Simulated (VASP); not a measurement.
# Pd in VASP: single point with PBEsol+D3(BJ)

Aim: the single point of Pd with PBEsol+D3(BJ).

Everything below comes from runs of VASP 6.6.1. Logs are shortened: lines on timing, memory, paths and dates and some standing lists are left out, and cuts for length are marked.

### 1 The cell of the first run

The cell holds a slab with vacuum, 9 atoms: a = 4.917 Å, b = 4.917 Å, c = 21.325 Å, α = 90.00°, β = 90.00°, γ = 120.00°.

### 2 Single point, PBEsol+D3(BJ)

INCAR reads:

```
  ALGO = Normal
  DIPOL = 0.5 0.5 0.429
  EDIFF = 1E-6
  ENCUT = 400
  GGA = PS
  GGA_COMPAT = False
  IDIPOL = 3
  ISIF = 2
  ISMEAR = 1
  IVDW = 12
  LASPH = True
  LCHARG = True
  LDIPOL = True
  LELF = True
  LREAL = False
  LVACPOTAV = True
  LVHAR = True
  LWAVE = False
  NBANDS = 55
  NELM = 120
  NELMDL = -8
  PREC = Accurate
  SIGMA = 0.1
```

KPOINTS reads:

```
k-points
0
Gamma
  9 9 1
```

POSCAR reads:

```
Pd
1.0
    4.9167405018      0.0000000000      0.0000000000
   -2.4583702509      4.2580221784      0.0000000000
    0.0000000000      0.0000000000     21.3245603167
Pd
9
Direct
    0.3333330000      0.6666666667      0.3282599920
    0.0000003333      0.0000003333      0.3282599920
    0.6666666667      0.3333330000      0.3282599920
    0.3267188804      0.3267188804      0.4282298873
    0.0066144529      0.6666666667      0.4282298873
    0.6666666667      0.0066144529      0.4282298873
    0.3333333333      0.0000000000      0.5318077947
    0.0000000000      0.3333333333      0.5318077947
    0.6666666667      0.6666666667      0.5242554029
```

Potentials or basis: VASP PAW PBE potentials, release 64 (Pd).

Launch:

```
cat potpaw_PBE.64/Pd/POTCAR > POTCAR
mpirun -np 1 vasp_std > vasp.out
```

OUTCAR:

```text
EDIFF = 1E-6
   ENCUT = 400
   GGA = PS
   ISIF = 2
   ISMEAR = 1
   IVDW = 12
   LASPH = True
   LREAL = False
   NELM = 120
   NELMDL = -8
   PREC = Accurate
 IVDW          = 12

 ion  position               nearest neighbor table
   1  0.333  0.667  0.328-   5 2.67   6 2.70   4 2.70   2 2.84   3 2.84   3 2.84   2 2.84   2 2.84
                             3 2.84
   2  0.000  0.000  0.328-   4 2.67   6 2.70   5 2.70   3 2.84   1 2.84   3 2.84   1 2.84   1 2.84
                             3 2.84
   3  0.667  0.333  0.328-   6 2.67   5 2.70   4 2.70   2 2.84   1 2.84   1 2.84   2 2.84   2 2.84
                             1 2.84
   4  0.327  0.327  0.428-   9 2.64   2 2.67   3 2.70   1 2.70   8 2.74   7 2.74   6 2.81   5 2.81
                             6 2.81   5 2.81   5 2.90   6 2.90
   5  0.007  0.667  0.428-   9 2.64   1 2.67   2 2.70   3 2.70   7 2.74   8 2.74   4 2.81   6 2.81
                             4 2.81   6 2.81   6 2.90   4 2.90
   6  0.667  0.007  0.428-   9 2.64   3 2.67   2 2.70   1 2.70   8 2.74   7 2.74   4 2.81   5 2.81
                             4 2.81   5 2.81   5 2.90   4 2.90
   7  0.333  0.000  0.532-   4 2.74   5 2.74   6 2.74   8 2.84   8 2.84   8 2.84   9 2.84   9 2.84
                             9 2.84
   8  0.000  0.333  0.532-   4 2.74   6 2.74   5 2.74   7 2.84   7 2.84   7 2.84   9 2.84   9 2.84
                             9 2.84
   9  0.667  0.667  0.524-   5 2.64   6 2.64   4 2.64   7 2.84   8 2.84   7 2.84   8 2.84   8 2.84
                             7 2.84

  LATTYP: Found a hexagonal cell.
 ALAT       =     4.9167405018
 C/A-ratio  =     4.3371335764

  Lattice vectors:

 A1 = (   4.9167405018,   0.0000000000,   0.0000000000)
 A2 = (  -2.4583702509,   4.2580221784,   0.0000000000)
 A3 = (   0.0000000000,   0.0000000000,  21.3245603167)

Analysis of symmetry for initial positions (statically):
=====================================================================
 Subroutine PRICEL returns:
 Original cell was already a primitive cell.

 Routine SETGRP: Setting up the symmetry group for a
 hexagonal supercell.

 Subroutine GETGRP returns: Found  6 space group operations
 (whereof  2 operations were pure point group operations)
 out of a pool of 24 trial point group operations.

The static configuration has the point symmetry C_1h.
 The point group associated with its full space group is C_3v.

Analysis of symmetry for dynamics (positions and initial velocities):
=====================================================================
 Subroutine PRICEL returns:
 Original cell was already a primitive cell.

 Routine SETGRP: Setting up the symmetry group for a
 hexagonal supercell.

 Subroutine GETGRP returns: Found  6 space group operations
 (whereof  2 operations were pure point group operations)
 out of a pool of 24 trial point group operations.

The dynamic configuration has the point symmetry C_1h.
 The point group associated with its full space group is C_3v.

 Subroutine INISYM returns: Found  6 space group operations
 (whereof  2 operations are pure point group operations),
 and found     1 'primitive' translations

----------------------------------------------------------------------------------------

                                     Primitive cell

  volume of cell :     446.4423

  direct lattice vectors                    reciprocal lattice vectors
     4.916740502  0.000000000  0.000000000     0.203386776  0.117425410  0.000000000
    -2.458370251  4.258022178  0.000000000     0.000000000  0.234850820  0.000000000
     0.000000000  0.000000000 21.324560317     0.000000000  0.000000000  0.046894285

  length of vectors
     4.916740502  4.916740502 21.324560317     0.234850820  0.234850820  0.046894285

  position of ions in fractional coordinates (direct lattice)
     0.333333000  0.666666667  0.328259992
     0.000000333  0.000000333  0.328259992
     0.666666667  0.333333000  0.328259992
     0.326718880  0.326718880  0.428229887
     0.006614453  0.666666667  0.428229887
     0.666666667  0.006614453  0.428229887
     0.333333333  0.000000000  0.531807795
     0.000000000  0.333333333  0.531807795
     0.666666667  0.666666667  0.524255403

  ion indices of the primitive-cell ions
   primitive index   ion index
                 1           1
                 2           2
                 3           3
                 4           4
                 5           5
                 6           6
                 7           7
                 8           8
                 9           9

----------------------------------------------------------------------------------------

 KPOINTS: k-points

Automatic generation of k-mesh.
 Grid dimensions read from file:
 generate k-points for:    9    9    1

 Generating k-lattice:

  Cartesian coordinates                     Fractional coordinates (reciprocal lattice)
     0.022598531  0.013047268  0.000000000     0.111111111  0.000000000  0.000000000
     0.000000000  0.026094536  0.000000000     0.000000000  0.111111111  0.000000000
     0.000000000  0.000000000  0.046894285     0.000000000  0.000000000  1.000000000

  Length of vectors
     0.026094536  0.026094536  0.046894285

  Shift w.r.t. Gamma in fractional coordinates (k-lattice)
     0.000000000  0.000000000  0.000000000

 Subroutine IBZKPT returns following result:
 ===========================================

 Found     12 irreducible k-points:

 Following reciprocal coordinates:
            Coordinates               Weight
  0.000000  0.000000  0.000000      1.000000
  0.111111 -0.000000  0.000000      6.000000
  0.222222  0.000000  0.000000      6.000000
  0.333333 -0.000000  0.000000      6.000000
  0.444444  0.000000  0.000000      6.000000
  0.111111  0.111111  0.000000      6.000000
  0.222222  0.111111  0.000000     12.000000
  0.333333  0.111111  0.000000     12.000000
  0.444444  0.111111  0.000000      6.000000
  0.222222  0.222222  0.000000      6.000000
  0.333333  0.222222  0.000000     12.000000
  0.333333  0.333333  0.000000      2.000000
   k-points           NKPTS =     12   k-points in BZ     NKDIM =     12   number of bands    NBANDS=     55
   number of dos      NEDOS =    301   number of ions     NIONS =      9
   total plane-waves  NPLWV = 143360
   dimension x,y,z NGX =    32 NGY =   32 NGZ =  140
   dimension x,y,z NGXF=    64 NGYF=   64 NGZF=  280
   ions per type =               9
   NGX,Y,Z   is equivalent  to a cutoff of  10.82, 10.82, 10.91 a.u.
   NGXF,Y,Z  is equivalent  to a cutoff of  21.64, 21.64, 21.83 a.u.
 SYSTEM =  unknown system
   PREC   = accura    normal or accurate (medium, high low for compatibility)
   ISTART =      0    job   : 0-new  1-cont  2-samecut
   ICHARG =      2    charge: 1-file 2-atom 10-const
   ISPIN  =      1    spin polarized calculation?
   LNONCOLLINEAR =      F non collinear calculations
   LSORBIT =      F    spin-orbit coupling
   LASPH  =      T    aspherical Exc in radial PAW
   ENCUT  =  400.0 eV  29.40 Ry    5.42 a.u.   8.02  8.02 34.77*2*pi/ulx,y,z
   NELM   =    120;   NELMIN=  2; NELMDL= -8     # of ELM steps
   EDIFF  = 0.1E-05   stopping-criterion for ELM
   LREAL  =      F    real-space projection
   EDIFFG = 0.1E-04   stopping-criterion for IOM
   NSW    =      0    number of steps for IOM
   IBRION =     -1    ionic relax: 0-MD 1-quasi-New 2-CG
   NFREE  =      0    steps in history (QN), initial steepest desc. (CG)
   ISIF   =      2    stress and relaxation
   ISYM   =      2    0-nonsym 1-usesym 2-fastsym
   POTIM  = 0.5000    time-step for ionic-motion
   TEBEG  =    0.0;   TEEND  =   0.0 temperature during run
   PSTRESS=    0.0 pullay stress
   NELECT =      90.0000    total number of electrons
   NUPDOWN=      -1.0000    fix difference up-down
   EMIN   =  10.00;   EMAX   =-10.00  energy-range for DOS
   EFERMI =   0.00;   METHOD = LEGACY
   ISMEAR =     1;   SIGMA  =   0.10  broadening in eV -4-tet -1-fermi 0-gaus
   EFERMI_NEDOS =   21; number of points for ismear=-14 and -15
   IALGO  =     38    algorithm
   IMIX   =      4    mixing-type and parameters
     AMIX     =   0.40;   BMIX     =  1.00
     AMIX_MAG =   1.60;   BMIX_MAG =  1.00
  volume/ion in A,a.u.               =      49.60       334.75
  Fermi-wavevector in a.u.,A,eV,Ry     =   0.959917  1.813981 12.536974  0.921442
  Thomas-Fermi vector in A             =   2.089156
   LORBIT       =      0    0 simple, 1 ext, 2 COOP (PROOUT), +10 PAW based schemes
   GGA     = PS    functional components
   LHFCALC =     F    Hartree Fock is set to
   AEXX    =    0.0000 exact exchange contribution
   IVDW    =    12    specifies the selected vdW correction
   LEPSILON=     F    determine dielectric tensor
   LRPA    =     F    only Hartree local field effects (RPA)
 non-spin polarized calculation
 Methfessel and Paxton  Order N= 1 SIGMA  =   0.10
  energy-cutoff  :      400.00
  volume of cell :      446.44
 maximum number of plane-waves:      8138
   NGX = 17   NGY = 17   NGZ = 69

 dipolmoment           0.000000      0.000000      0.000825 electrons x Angstroem

 number of electron      89.9999970 magnetization

 dipolmoment           0.000000      0.000000     -0.000954 electrons x Angstroem

 Free energy of the ion-electron system (eV)
  ---------------------------------------------------
  ext. energy  EPLUGINS =         0.00000000
  ---------------------------------------------------
  free energy    TOTEN  =       -48.64273652 eV

  energy without entropy =      -48.63881932  energy(sigma->0) =      -48.64143079

 E-fermi :  -0.8349     XC(G=0):  -4.8220

 val. band max:       -0.8440080646   @ k =   0.2222   0.0000   0.0000
 cond. band min:      -0.8342109573   @ k =   0.3333  -0.0000   0.0000
 fundamental gap:      0.0097971073
 Fermi energy:        -0.8349028905

 k-point     1 :       0.0000    0.0000    0.0000
  band No.  band energies     occupation
      1      -7.0887      2.00000
      2      -5.6552      2.00000
      3      -5.5498      2.00000
      4      -4.8363      2.00000
      5      -4.7510      2.00000
      6      -4.7510      2.00000
[... 47 lines left out ...]
     54       5.0943      0.00000
[... 637 lines left out ...]
     54       2.6991      0.00000
     55       5.3516      0.00000

------------------------ aborting loop because EDIFF is reached ----------------------------------------

 Edisp (eV)   -3.30713

 E8    (eV) :    -2.2782

  FORCE on cell =-STRESS in cart. coord.  units (eV):
  Direction    XX          YY          ZZ          XY          YZ          ZX
  --------------------------------------------------------------------------------------
  -------------------------------------------------------------------------------------
  Total     -17.22922   -17.22922    -1.54261     0.00000     0.00000    -0.00000
  in kB     -61.83165   -61.83165    -5.53608     0.00000     0.00000    -0.00000
  external pressure =      -43.07 kB  Pullay stress =        0.00 kB

 VOLUME and BASIS-vectors are now :
 -----------------------------------------------------------------------------
  energy-cutoff  :      400.00
  volume of cell :      446.44
      direct lattice vectors                 reciprocal lattice vectors
     4.916740502  0.000000000  0.000000000     0.203386776  0.117425410  0.000000000
    -2.458370251  4.258022178  0.000000000     0.000000000  0.234850820  0.000000000
     0.000000000  0.000000000 21.324560317     0.000000000  0.000000000  0.046894285

 POSITION                                       TOTAL-FORCE (eV/Angst)
 -----------------------------------------------------------------------------------
     -0.00000      2.83868      7.00000         0.016993     -0.000000      0.015340
      0.00000      0.00000      7.00000        -0.008497     -0.014717      0.015340
      2.45837      1.41934      7.00000        -0.008497      0.014717      0.015340
      0.80320      1.39118      9.13181         0.009251      0.016024      0.123720
     -1.60639      2.83868      9.13181        -0.018503     -0.000000      0.123720
      3.26157      0.02816      9.13181         0.009251     -0.016024      0.123720
      1.63891      0.00000     11.34057        -0.000000     -0.000000     -0.364011
     -0.81946      1.41934     11.34057        -0.000000     -0.000000     -0.364011
      1.63891      2.83868     11.17952        -0.000000     -0.000000      0.310844
 -----------------------------------------------------------------------------------
    total drift:                               -0.000004     -0.000007     -0.002252

  FREE ENERGIE OF THE ION-ELECTRON SYSTEM (eV)
  ---------------------------------------------------
  free  energy   TOTEN  =       -51.9498700441 eV

  energy  without entropy=      -51.9459528385  energy(sigma->0) =      -51.94856431

 vacuum level on the upper side and lower side of the slab         4.423         4.432
```

Wall time 8.3 min (1 thread of Intel Xeon 8481C, shared host); peak memory 0.45 GiB.

Results:

| Item | Value |
| --- | --- |
| Free energy | -51.9499 eV |
| Largest force | 0.364 eV/Å |
| Band gap on the k mesh | zero (bands 45 and 46 overlap by 0.16 eV) |
| Dispersion energy per atom | -0.367 eV |

Forces on the atoms (eV/Å):
```
Pd   0.017  0.000  0.015
Pd  -0.008 -0.015  0.015
Pd  -0.008  0.015  0.015
Pd   0.009  0.016  0.124
Pd  -0.019  0.000  0.124
Pd   0.009 -0.016  0.124
Pd   0.000  0.000 -0.364
Pd   0.000  0.000 -0.364
Pd   0.000  0.000  0.311
```

Levels at points of the mesh, in eV from the Fermi level:
```csv
k point,band 41,band 42,band 43,band 44,band 45,band 46,band 47,band 48,band 49,band 50
"(0.00, 0.00, 0.00)",-0.32,-0.32,-0.30,-0.17,-0.17,-0.02,-0.02,0.22,1.83,5.09
```

Caveat: the PAW data sets were made with another functional, which shifts forces and pressure a little.
